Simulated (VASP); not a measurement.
The system is Rh.

```
Rh
1.0
    -1.51103    1.51103    1.51103
     1.51103   -1.51103    1.51103
     1.51103    1.51103   -1.51103
Rh
1
Direct
  0.00000 0.00000 0.00000
```

This isn't the form of Rh at room conditions, which is fcc.

- Program: VASP 6.6.1
- Task: relaxation of cell and atoms
- Functional: PBE
- Potentials or basis: VASP PAW PBE potentials, release 64 (Rh_pv)
- Cutoff: 500 eV
- k mesh: 10 × 10 × 10
- Occupations: gaussian, width 0.1 eV
- Spin: no spin polarisation

At the start: pressure 12.5 GPa; volume 13.80 Å³/atom.

Problem. Where does the relaxation end?

Solution. Over 3 steps the energy falls by 25.0 meV/atom and the volume is 14.50 Å³/atom (+5.1 %); space group Im-3m (No. 229, to 0.1 Å) before and after.

The path:
```
step  energy change (eV)  largest force (eV/Å)  pressure (GPa)  volume (Å³)
   1              0.0000                0.0000           12.52        13.80
   2              0.0789                0.0000          -18.75        16.07
   3             -0.0250                0.0000           -0.40        14.50
```

Final structure:
```
Rh
1.0
    -1.53606    1.53606    1.53606
     1.53606   -1.53606    1.53606
     1.53606    1.53606   -1.53606
Rh
1
Direct
  0.00000 0.00000 0.00000
```

Cost: the PBE cell relaxation behind this took 12 s of wall time on one MPI rank of Intel Xeon 8481C. Command: `mpirun -np 1 vasp_std > vasp.out`. The host was shared with other jobs, which can slow a run.
